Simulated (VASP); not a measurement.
# BP (F-43m) in VASP: notebook

The runs below take BP through single point, relaxation of cell and atoms, with PBE.

Everything below comes from runs of VASP 6.6.1. Logs are shortened: lines on timing, memory, paths and dates and some standing lists are left out, and cuts for length are marked.

### 1 The cell of the first run

Symmetry: F-43m, No. 216, cubic system. The conventional cell has a = 4.366 Å, b = 4.366 Å, c = 4.366 Å, α = 90.00°, β = 90.00°, γ = 90.00°. Within 2.5 Å of B (site symmetry -43m) lie 4 P at 1.89 Å. Within 2.5 Å of P (site symmetry -43m) lie 4 B at 1.89 Å.

### 2 Single point, PBE

INCAR

```
PREC = Accurate
ENCUT = 520
EDIFF = 1E-6
ISMEAR = 0
SIGMA = 0.01
LREAL = F
LASPH = T
NELM = 100
ALGO = Normal
ISIF = 2
LWAVE = F
LCHARG = F
GGA = PE
NBANDS = 11
```

KPOINTS

```
regular mesh
0
Gamma
  10 10 10
```

POSCAR

```
BP
1.0
    0.0000000000      2.1832007700      2.1832007700
    2.1832007700      0.0000000000      2.1832007700
    2.1832007700      2.1832007700      0.0000000000
B P
1 1
Direct
    0.0000000000      0.0000000000      0.0000000000
    0.7500000000      0.7500000000      0.7500000000
```

Potentials or basis: VASP PAW PBE potentials, release 64 (B, P).

Started as:

```bash
cat potpaw_PBE.64/B/POTCAR potpaw_PBE.64/P/POTCAR > POTCAR
mpirun -np 1 vasp_std > vasp.out
```

OUTCAR:

```text
PREC = Accurate
   ENCUT = 520
   EDIFF = 1E-6
   ISMEAR = 0
   LREAL = F
   LASPH = T
   NELM = 100
   ISIF = 2
   GGA = PE

 ion  position               nearest neighbor table
   1  0.000  0.000  0.000-   2 1.89   2 1.89   2 1.89   2 1.89
   2  0.750  0.750  0.750-   1 1.89   1 1.89   1 1.89   1 1.89

  LATTYP: Found a face centered cubic cell.
 ALAT       =     4.3664015400

  Lattice vectors:

 A1 = (   0.0000000000,   2.1832007700,   2.1832007700)
 A2 = (   2.1832007700,   0.0000000000,   2.1832007700)
 A3 = (   2.1832007700,   2.1832007700,   0.0000000000)

Analysis of symmetry for initial positions (statically):
=====================================================================
 Subroutine PRICEL returns:
 Original cell was already a primitive cell.

 Routine SETGRP: Setting up the symmetry group for a
 face centered cubic supercell.

 Subroutine GETGRP returns: Found 24 space group operations
 (whereof 24 operations were pure point group operations)
 out of a pool of 48 trial point group operations.

The static configuration has the point symmetry T_d .

Analysis of symmetry for dynamics (positions and initial velocities):
=====================================================================
 Subroutine PRICEL returns:
 Original cell was already a primitive cell.

 Routine SETGRP: Setting up the symmetry group for a
 face centered cubic supercell.

 Subroutine GETGRP returns: Found 24 space group operations
 (whereof 24 operations were pure point group operations)
 out of a pool of 48 trial point group operations.

The dynamic configuration has the point symmetry T_d .

 Subroutine INISYM returns: Found 24 space group operations
 (whereof 24 operations are pure point group operations),
 and found     1 'primitive' translations

----------------------------------------------------------------------------------------

                                     Primitive cell

  volume of cell :      20.8119

  direct lattice vectors                    reciprocal lattice vectors
     0.000000000  2.183200770  2.183200770    -0.229021539  0.229021539  0.229021539
     2.183200770  0.000000000  2.183200770     0.229021539 -0.229021539  0.229021539
     2.183200770  2.183200770  0.000000000     0.229021539  0.229021539 -0.229021539

  length of vectors
     3.087512138  3.087512138  3.087512138     0.396676941  0.396676941  0.396676941

  position of ions in fractional coordinates (direct lattice)
     0.000000000  0.000000000  0.000000000
     0.750000000  0.750000000  0.750000000

  ion indices of the primitive-cell ions
   primitive index   ion index
                 1           1
                 2           2

----------------------------------------------------------------------------------------

 KPOINTS: regular mesh

Automatic generation of k-mesh.
 Grid dimensions read from file:
 generate k-points for:   10   10   10

 Generating k-lattice:

  Cartesian coordinates                     Fractional coordinates (reciprocal lattice)
    -0.022902154  0.022902154  0.022902154     0.100000000  0.000000000  0.000000000
     0.022902154 -0.022902154  0.022902154     0.000000000  0.100000000  0.000000000
     0.022902154  0.022902154 -0.022902154     0.000000000  0.000000000  0.100000000

  Length of vectors
     0.039667694  0.039667694  0.039667694

  Shift w.r.t. Gamma in fractional coordinates (k-lattice)
     0.000000000  0.000000000  0.000000000

 Subroutine IBZKPT returns following result:
 ===========================================

 Found     47 irreducible k-points:

 Following reciprocal coordinates:
            Coordinates               Weight
  0.000000  0.000000  0.000000      1.000000
  0.100000  0.000000  0.000000      8.000000
  0.200000  0.000000  0.000000      8.000000
  0.300000  0.000000  0.000000      8.000000
  0.400000  0.000000  0.000000      8.000000
  0.500000  0.000000  0.000000      4.000000
[... 16 lines left out ...]
  0.300000  0.300000  0.000000      6.000000
  0.400000  0.300000  0.000000     24.000000
 [... further k-points ...]
   k-points           NKPTS =     47   k-points in BZ     NKDIM =     47   number of bands    NBANDS=     11
   number of dos      NEDOS =    301   number of ions     NIONS =      2
   total plane-waves  NPLWV =  13824
   dimension x,y,z NGX =    24 NGY =   24 NGZ =   24
   dimension x,y,z NGXF=    48 NGYF=   48 NGZF=   48
   ions per type =               1   1
   NGX,Y,Z   is equivalent  to a cutoff of  12.92, 12.92, 12.92 a.u.
   NGXF,Y,Z  is equivalent  to a cutoff of  25.85, 25.85, 25.85 a.u.
 SYSTEM =  unknown system
   PREC   = accura    normal or accurate (medium, high low for compatibility)
   ISTART =      0    job   : 0-new  1-cont  2-samecut
   ICHARG =      2    charge: 1-file 2-atom 10-const
   ISPIN  =      1    spin polarized calculation?
   LNONCOLLINEAR =      F non collinear calculations
   LSORBIT =      F    spin-orbit coupling
   LASPH  =      T    aspherical Exc in radial PAW
   ENCUT  =  520.0 eV  38.22 Ry    6.18 a.u.   5.74  5.74  5.74*2*pi/ulx,y,z
   NELM   =    100;   NELMIN=  2; NELMDL= -5     # of ELM steps
   EDIFF  = 0.1E-05   stopping-criterion for ELM
   LREAL  =      F    real-space projection
   EDIFFG = 0.1E-04   stopping-criterion for IOM
   NSW    =      0    number of steps for IOM
   IBRION =     -1    ionic relax: 0-MD 1-quasi-New 2-CG
   NFREE  =      0    steps in history (QN), initial steepest desc. (CG)
   ISIF   =      2    stress and relaxation
   ISYM   =      2    0-nonsym 1-usesym 2-fastsym
   POTIM  = 0.5000    time-step for ionic-motion
   TEBEG  =    0.0;   TEEND  =   0.0 temperature during run
   PSTRESS=    0.0 pullay stress
   NELECT =       8.0000    total number of electrons
   NUPDOWN=      -1.0000    fix difference up-down
   EMIN   =  10.00;   EMAX   =-10.00  energy-range for DOS
   EFERMI =   0.00;   METHOD = LEGACY
   ISMEAR =     0;   SIGMA  =   0.01  broadening in eV -4-tet -1-fermi 0-gaus
   EFERMI_NEDOS =   21; number of points for ismear=-14 and -15
   IALGO  =     38    algorithm
   IMIX   =      4    mixing-type and parameters
     AMIX     =   0.40;   BMIX     =  1.00
     AMIX_MAG =   1.60;   BMIX_MAG =  1.00
  volume/ion in A,a.u.               =      10.41        70.22
  Fermi-wavevector in a.u.,A,eV,Ry     =   1.190331  2.249400 19.277937  1.416888
  Thomas-Fermi vector in A             =   2.326418
   LORBIT       =      0    0 simple, 1 ext, 2 COOP (PROOUT), +10 PAW based schemes
   GGA     = PE    functional components
   LHFCALC =     F    Hartree Fock is set to
   AEXX    =    0.0000 exact exchange contribution
   IVDW    =     0    specifies the selected vdW correction
   LEPSILON=     F    determine dielectric tensor
   LRPA    =     F    only Hartree local field effects (RPA)
 non-spin polarized calculation
 Gauss-broadening in eV      SIGMA  =   0.01
  energy-cutoff  :      520.00
  volume of cell :       20.81
 maximum number of plane-waves:       571
   NGX = 11   NGY = 11   NGZ = 11

 number of electron       7.9999999 magnetization

 Free energy of the ion-electron system (eV)
  ---------------------------------------------------
  ext. energy  EPLUGINS =         0.00000000
  ---------------------------------------------------
  free energy    TOTEN  =       -12.74246002 eV

  energy without entropy =      -12.74246002  energy(sigma->0) =      -12.74246002

 E-fermi :   8.9394     XC(G=0): -11.4114

 val. band max:        8.8537874322   @ k =   0.0000   0.0000   0.0000
 cond. band min:       9.9298723127   @ k =   0.4000   0.4000   0.0000
 fundamental gap:      1.0760848804
 Fermi energy:         8.9393647863

 k-point     1 :       0.0000    0.0000    0.0000
  band No.  band energies     occupation
      1      -7.6735      2.00000
      2       8.8538      2.00000
      3       8.8538      2.00000
      4       8.8538      2.00000
      5      12.4559      0.00000
      6      12.4559      0.00000
      7      12.4559      0.00000
      8      18.0452      0.00000
      9      21.2177      0.00000
     10      21.3323      0.00000
     11      21.3323      0.00000

 k-point     2 :       0.1000    0.0000    0.0000
  band No.  band energies     occupation
      1      -7.4757      2.00000
      2       7.4653      2.00000
      3       8.5306      2.00000
      4       8.5306      2.00000
      5      12.9052      0.00000
      6      12.9052      0.00000
      7      13.0005      0.00000
      8      18.4314      0.00000
      9      20.5691      0.00000
     10      20.5691      0.00000
     11      21.8573      0.00000

 k-point     3 :       0.2000    0.0000    0.0000
  band No.  band energies     occupation
      1      -6.8883      2.00000
      2       4.9476      2.00000
      3       7.9251      2.00000
      4       7.9251      2.00000
      5      13.3930      0.00000
      6      13.6643      0.00000
      7      13.6643      0.00000
      8      19.2092      0.00000
      9      19.9232      0.00000
     10      19.9232      0.00000
     11      22.7798      0.00000

 k-point     4 :       0.3000    0.0000    0.0000
  band No.  band energies     occupation
      1      -5.9373      2.00000
      2       2.3844      2.00000
      3       7.4018      2.00000
      4       7.4018      2.00000
      5      13.4277      0.00000
      6      13.9222      0.00000
      7      13.9222      0.00000
      8      19.5940      0.00000
      9      20.6384      0.00000
     10      20.6384      0.00000
     11      23.2602      0.00000
[... 239 lines left out ...]
 k-point    22 :      -0.2000    0.2000    0.0000
  band No.  band energies     occupation
      1      -5.6161      2.00000
      2       3.3231      2.00000
      3       4.2272      2.00000
      4       7.5212      2.00000
      5      13.5998      0.00000
      6      14.4940      0.00000
      7      15.7701      0.00000
      8      18.0276      0.00000
      9      18.4579      0.00000
     10      23.3838      0.00000
     11      26.2751      0.00000

 k-point    23 :       0.3000    0.3000    0.0000
  band No.  band energies     occupation
      1      -5.3439      2.00000
      2       3.9125      2.00000
      3       5.2938      2.00000
      4       5.2938      2.00000
      5      10.2946      0.00000
      6      12.6860      0.00000
      7      18.4795      0.00000
      8      18.4795      0.00000
      9      23.4975      0.00000
     10      23.7870      0.00000
     11      27.0081      0.00000

 k-point    24 :       0.4000    0.3000    0.0000
  band No.  band energies     occupation
      1      -4.4229      2.00000
      2       2.4439      2.00000
      3       4.3684      2.00000
      4       4.9739      2.00000
      5      10.5724      0.00000
      6      12.4345      0.00000
      7      19.0965      0.00000
      8      19.2210      0.00000
      9      24.2605      0.00000
     10      24.8126      0.00000
     11      27.6922      0.00000

 [... further k-points ...]
[... 5 lines left out ...]
  --------------------------------------------------------------------------------------
  -------------------------------------------------------------------------------------
  Total        3.1986270      3.1986270      3.1986270     -0.0000000      0.0000000      0.0000000
  in kB      246.2425848    246.2425848    246.2425848     -0.0000000      0.0000000      0.0000000
  external PRESSURE =     246.2425848 kB  Pullay stress =       0.0000000 kB

 VOLUME and BASIS-vectors are now :
 -----------------------------------------------------------------------------
  energy-cutoff  :      520.00
  volume of cell :       20.81
      direct lattice vectors                 reciprocal lattice vectors
     0.000000000  2.183200770  2.183200770    -0.229021539  0.229021539  0.229021539
     2.183200770  0.000000000  2.183200770     0.229021539 -0.229021539  0.229021539
     2.183200770  2.183200770  0.000000000     0.229021539  0.229021539 -0.229021539

 POSITION                                       TOTAL-FORCE (eV/Angst)
 -----------------------------------------------------------------------------------
      0.00000      0.00000      0.00000        -0.000000     -0.000000     -0.000000
      3.27480      3.27480      3.27480         0.000000      0.000000      0.000000
 -----------------------------------------------------------------------------------
    total drift:                               -0.000000     -0.000000     -0.000000

  FREE ENERGIE OF THE ION-ELECTRON SYSTEM (eV)
  ---------------------------------------------------
  free  energy   TOTEN  =       -12.7424600217 eV

  energy  without entropy=      -12.7424600217  energy(sigma->0) =      -12.74246002
```

Run time: 4.8 s. Hardware: 1 thread of Intel Xeon 6975P-C, shared host; peak memory 0.14 GiB.

Results:

```
Free energy            : -12.7425 eV
Pressure               : 24.6 GPa
Band gap on the k mesh : 1.08 eV, indirect (least direct gap 3.60 eV)
```

A k mesh can miss the band edges. A hybrid or GW would open this gap; PBE tends to underestimate it.

[end of part 1 of 2]
